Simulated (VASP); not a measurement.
# As (P6/mmm) in VASP: notebook

As is run at these levels: PBE; tasks: single point.

Everything below comes from runs of VASP 6.6.1. Logs are shortened: lines on timing, memory, paths and dates and some standing lists are left out, and cuts for length are marked.

### Step 1. The cell of the first run

It takes space group P6/mmm (No. 191, hexagonal). The conventional cell has a = 4.785 Å, b = 4.785 Å, c = 2.790 Å, α = 90.00°, β = 90.00°, γ = 120.00°. As (site symmetry 6/mmm) has 14 As at 2.79 to 3.09 Å within 3.7 Å. As (site symmetry -6m2) has 11 As at 2.76 to 3.09 Å within 3.6 Å.

This isn't the form of As at room conditions, which is rhombohedral.

### Step 2. Single point, PBE (18.44 Å³/atom)

INCAR reads:

```
SYSTEM = As
PREC = Accurate
ENCUT = 520
EDIFF = 1E-6
ISMEAR = -1
SIGMA = 0.1
LREAL = .False.
LASPH = .True.
NELM = 60
ALGO = Normal
ISIF = 2
LWAVE = .False.
LCHARG = .True.
GGA = PE
LELF = .True.
LVHAR = .True.
NBANDS = 14
```

KPOINTS reads:

```
Automatic mesh
0
Gamma
  10 10 15
  0 0 0
```

POSCAR reads:

```
As
1.0
    4.7854783216      0.0000000000      0.0000000000
   -2.3927391608      4.1443457958      0.0000000000
    0.0000000000      0.0000000000      2.7895128957
As
3
Direct
    1.0000000000      1.0000000000      0.0000000000
    0.3333333333      0.6666666667      0.5000000000
    0.6666666667      0.3333333333      0.5000000000
```

Potentials or basis: VASP PAW PBE potentials, release 64 (As).

Started as:

```
> cat potpaw_PBE.64/As/POTCAR > POTCAR
> mpirun -np 1 vasp_std > vasp.out
```

OUTCAR:

```text
SYSTEM = As
   PREC = Accurate
   ENCUT = 520
   EDIFF = 1E-6
   ISMEAR = -1
   LREAL = .False.
   LASPH = .True.
   NELM = 60
   ISIF = 2
   GGA = PE

 ion  position               nearest neighbor table
   1  0.000  0.000  0.000-
   2  0.333  0.667  0.500-   3 2.76   3 2.76   3 2.76
   3  0.667  0.333  0.500-   2 2.76   2 2.76   2 2.76

  LATTYP: Found a hexagonal cell.
 ALAT       =     4.7854783216
 C/A-ratio  =     0.5829120327

  Lattice vectors:

 A1 = (   4.7854783216,   0.0000000000,   0.0000000000)
 A2 = (  -2.3927391608,   4.1443457958,   0.0000000000)
 A3 = (   0.0000000000,   0.0000000000,   2.7895128957)

Analysis of symmetry for initial positions (statically):
=====================================================================
 Subroutine PRICEL returns:
 Original cell was already a primitive cell.

 Routine SETGRP: Setting up the symmetry group for a
 hexagonal supercell.

 Subroutine GETGRP returns: Found 24 space group operations
 (whereof 24 operations were pure point group operations)
 out of a pool of 24 trial point group operations.

The static configuration has the point symmetry D_6h.

Analysis of symmetry for dynamics (positions and initial velocities):
=====================================================================
 Subroutine PRICEL returns:
 Original cell was already a primitive cell.

 Routine SETGRP: Setting up the symmetry group for a
 hexagonal supercell.

 Subroutine GETGRP returns: Found 24 space group operations
 (whereof 24 operations were pure point group operations)
 out of a pool of 24 trial point group operations.

The dynamic configuration has the point symmetry D_6h.

 Subroutine INISYM returns: Found 24 space group operations
 (whereof 24 operations are pure point group operations),
 and found     1 'primitive' translations

----------------------------------------------------------------------------------------

                                     Primitive cell

  volume of cell :      55.3235

  direct lattice vectors                    reciprocal lattice vectors
     4.785478322  0.000000000  0.000000000     0.208965527  0.120646303  0.000000000
    -2.392739161  4.144345796  0.000000000     0.000000000  0.241292607  0.000000000
     0.000000000  0.000000000  2.789512896     0.000000000  0.000000000  0.358485527

  length of vectors
     4.785478322  4.785478322  2.789512896     0.241292607  0.241292607  0.358485527

  position of ions in fractional coordinates (direct lattice)
     0.000000000  0.000000000  0.000000000
     0.333333333  0.666666667  0.500000000
     0.666666667  0.333333333  0.500000000

  ion indices of the primitive-cell ions
   primitive index   ion index
                 1           1
                 2           2
                 3           3

----------------------------------------------------------------------------------------

 KPOINTS: Automatic mesh

Automatic generation of k-mesh.
 Grid dimensions read from file:
 generate k-points for:   10   10   15

 Generating k-lattice:

  Cartesian coordinates                     Fractional coordinates (reciprocal lattice)
     0.020896553  0.012064630  0.000000000     0.100000000 -0.000000000  0.000000000
     0.000000000  0.024129261  0.000000000     0.000000000  0.100000000  0.000000000
     0.000000000  0.000000000  0.023899035     0.000000000  0.000000000  0.066666667

  Length of vectors
     0.024129261  0.024129261  0.023899035

  Shift w.r.t. Gamma in fractional coordinates (k-lattice)
     0.000000000  0.000000000  0.000000000

 Subroutine IBZKPT returns following result:
 ===========================================

 Found    112 irreducible k-points:

 Following reciprocal coordinates:
            Coordinates               Weight
  0.000000  0.000000  0.000000      1.000000
  0.100000  0.000000  0.000000      6.000000
  0.200000  0.000000  0.000000      6.000000
  0.300000 -0.000000  0.000000      6.000000
  0.400000 -0.000000  0.000000      6.000000
  0.500000 -0.000000  0.000000      3.000000
[... 16 lines left out ...]
  0.300000  0.100000  0.066667     24.000000
  0.400000  0.100000  0.066667     24.000000
 [... further k-points ...]
   k-points           NKPTS =    112   k-points in BZ     NKDIM =    112   number of bands    NBANDS=     14
   number of dos      NEDOS =    301   number of ions     NIONS =      3
   total plane-waves  NPLWV =  31104
   dimension x,y,z NGX =    36 NGY =   36 NGZ =   24
   dimension x,y,z NGXF=    72 NGYF=   72 NGZF=   48
   ions per type =               3
   NGX,Y,Z   is equivalent  to a cutoff of  12.51, 12.51, 14.30 a.u.
   NGXF,Y,Z  is equivalent  to a cutoff of  25.01, 25.01, 28.61 a.u.
 SYSTEM =  As
   PREC   = accura    normal or accurate (medium, high low for compatibility)
   ISTART =      0    job   : 0-new  1-cont  2-samecut
   ICHARG =      2    charge: 1-file 2-atom 10-const
   ISPIN  =      1    spin polarized calculation?
   LNONCOLLINEAR =      F non collinear calculations
   LSORBIT =      F    spin-orbit coupling
   LASPH  =      T    aspherical Exc in radial PAW
   ENCUT  =  520.0 eV  38.22 Ry    6.18 a.u.   8.90  8.90  5.19*2*pi/ulx,y,z
   NELM   =     60;   NELMIN=  2; NELMDL= -5     # of ELM steps
   EDIFF  = 0.1E-05   stopping-criterion for ELM
   LREAL  =      F    real-space projection
[... 7 lines left out ...]
   TEBEG  =    0.0;   TEEND  =   0.0 temperature during run
   PSTRESS=    0.0 pullay stress
   NELECT =      15.0000    total number of electrons
   NUPDOWN=      -1.0000    fix difference up-down
   EMIN   =  10.00;   EMAX   =-10.00  energy-range for DOS
   EFERMI =   0.00;   METHOD = LEGACY
   ISMEAR =    -1;   SIGMA  =   0.10  broadening in eV -4-tet -1-fermi 0-gaus
   EFERMI_NEDOS =   21; number of points for ismear=-14 and -15
   IALGO  =     38    algorithm
   IMIX   =      4    mixing-type and parameters
     AMIX     =   0.40;   BMIX     =  1.00
     AMIX_MAG =   1.60;   BMIX_MAG =  1.00
  volume/ion in A,a.u.               =      18.44       124.45
  Fermi-wavevector in a.u.,A,eV,Ry     =   1.059584  2.002323 15.275506  1.122718
  Thomas-Fermi vector in A             =   2.194935
   LORBIT       =      0    0 simple, 1 ext, 2 COOP (PROOUT), +10 PAW based schemes
   GGA     = PE    functional components
   LHFCALC =     F    Hartree Fock is set to
   AEXX    =    0.0000 exact exchange contribution
   IVDW    =     0    specifies the selected vdW correction
   LEPSILON=     F    determine dielectric tensor
   LRPA    =     F    only Hartree local field effects (RPA)
 non-spin polarized calculation
  energy-cutoff  :      520.00
  volume of cell :       55.32
 maximum number of plane-waves:      1517
 NGX is ok and might be reduce to    36

 number of electron      14.9999998 magnetization

 Free energy of the ion-electron system (eV)
  ---------------------------------------------------
  ext. energy  EPLUGINS =         0.00000000
  ---------------------------------------------------
  free energy    TOTEN  =       -12.67916757 eV

  energy without entropy =      -12.62730304  energy(sigma->0) =      -12.65323530

 E-fermi :   6.8088     XC(G=0): -10.9037

 val. band max:        6.8017497300   @ k =   0.2000   0.1000   0.3333
 cond. band min:       6.8166187042   @ k =   0.1000   0.1000   0.4667
 fundamental gap:      0.0148689742
 Fermi energy:         6.8087956566

 k-point     1 :       0.0000    0.0000    0.0000
  band No.  band energies     occupation
      1      -8.5603      2.00000
      2      -2.9624      2.00000
      3      -2.7797      2.00000
      4       1.9913      2.00000
      5       1.9913      2.00000
      6       2.2821      2.00000
      7       2.2821      2.00000
      8       9.4098      0.00000
      9      12.7083      0.00000
     10      12.7083      0.00000
     11      13.6604      0.00000
     12      13.6847      0.00000
     13      14.0581      0.00000
     14      19.4603      0.00000

 k-point     2 :       0.1000    0.0000    0.0000
  band No.  band energies     occupation
      1      -8.4781      2.00000
      2      -3.1618      2.00000
      3      -2.9925      2.00000
      4       1.3614      2.00000
      5       1.6925      2.00000
      6       3.0700      2.00000
      7       3.3029      2.00000
      8       9.4868      0.00000
      9      12.0690      0.00000
     10      12.5027      0.00000
     11      13.5456      0.00000
     12      13.5870      0.00000
     13      14.1495      0.00000
     14      19.3421      0.00000

 k-point     3 :       0.2000    0.0000    0.0000
  band No.  band energies     occupation
      1      -8.2321      2.00000
      2      -3.8422      2.00000
      3      -3.3331      2.00000
      4       0.7688      2.00000
      5       2.0550      2.00000
      6       4.1335      2.00000
      7       4.8756      2.00000
      8       9.7152      0.00000
      9      10.6225      0.00000
     10      11.8627      0.00000
     11      13.1619      0.00000
     12      13.3932      0.00000
     13      14.3997      0.00000
     14      18.5162      0.00000
[... 324 lines left out ...]
 k-point    23 :       0.3000    0.1000    0.0667
  band No.  band energies     occupation
      1      -7.4209      2.00000
      2      -5.1145      2.00000
      3      -3.9568      2.00000
      4       0.6930      2.00000
      5       3.1747      2.00000
      6       6.5402      1.87239
      7       7.5474      0.00124
      8       7.7529      0.00016
      9       9.5156      0.00000
     10      10.4690      0.00000
     11      11.4832      0.00000
     12      12.2090      0.00000
     13      15.9573      0.00000
     14      16.7299      0.00000

 k-point    24 :       0.4000    0.1000    0.0667
  band No.  band energies     occupation
      1      -6.7846      2.00000
      2      -5.9999      2.00000
      3      -4.0883      2.00000
      4       0.5325      2.00000
      5       4.5018      2.00000
      6       6.0486      1.99900
      7       7.8250      0.00008
      8       8.8829      0.00000
      9       9.2934      0.00000
     10      10.1788      0.00000
     11      10.8062      0.00000
     12      12.0918      0.00000
     13      14.8292      0.00000
     14      16.8722      0.00000

 [... further k-points ...]

------------------------ aborting loop because EDIFF is reached ----------------------------------------

  FORCE on cell =-STRESS in cart. coord.  units (eV):
  Direction    XX          YY          ZZ          XY          YZ          ZX
  --------------------------------------------------------------------------------------
  -------------------------------------------------------------------------------------
  Total        1.4438310      1.4438310      1.1613819      0.0000000      0.0000000      0.0000000
  in kB       41.8135683     41.8135683     33.6337989      0.0000000      0.0000000      0.0000000
  external PRESSURE =      39.0869785 kB  Pullay stress =       0.0000000 kB

 VOLUME and BASIS-vectors are now :
 -----------------------------------------------------------------------------
  energy-cutoff  :      520.00
  volume of cell :       55.32
      direct lattice vectors                 reciprocal lattice vectors
     4.785478322  0.000000000  0.000000000     0.208965527  0.120646303  0.000000000
    -2.392739161  4.144345796  0.000000000     0.000000000  0.241292607  0.000000000
     0.000000000  0.000000000  2.789512896     0.000000000  0.000000000  0.358485527

 POSITION                                       TOTAL-FORCE (eV/Angst)
 -----------------------------------------------------------------------------------
      0.00000      0.00000      0.00000        -0.000000     -0.000000     -0.000000
     -0.00000      2.76290      1.39476         0.000000     -0.000000      0.000000
      2.39274      1.38145      1.39476        -0.000000      0.000000     -0.000000
 -----------------------------------------------------------------------------------
    total drift:                               -0.000000      0.000000     -0.000000

  FREE ENERGIE OF THE ION-ELECTRON SYSTEM (eV)
  ---------------------------------------------------
  free  energy   TOTEN  =       -12.6791675673 eV

  energy  without entropy=      -12.6273030422  energy(sigma->0) =      -12.65323530
```

Wall time 20 s (1 thread of Intel Xeon 6975P-C (Granite Rapids), shared host); peak memory 0.22 GiB.

What came out:

| Item | Value |
| --- | --- |
| Free energy | -12.6792 eV |
| Pressure | 3.9 GPa |
| Band gap on the k mesh | zero (an odd number of electrons rules out a gap without spin polarisation) |

Levels at points of the mesh, in eV from the Fermi level:
| k point | band 5 | band 6 | band 7 | band 8 | band 9 | band 10 | band 11 | band 12 |
| --- | --- | --- | --- | --- | --- | --- | --- | --- |
| (0.00, 0.00, 0.00) | -4.82 | -4.53 | -4.53 | 2.60 | 5.90 | 5.90 | 6.85 | 6.88 |
| (0.50, 0.00, 0.00) | -1.32 | -1.08 | 1.04 | 1.47 | 2.41 | 4.38 | 4.41 | 6.20 |

Caveat: the cell stands under pressure; an odd number of electrons without spin polarisation forces a metal; a magnetic or distorted state may lie lower.

[end of part 1 of 2]

The gap in the log of VASP goes by the Fermi energy; the results here count the filled bands.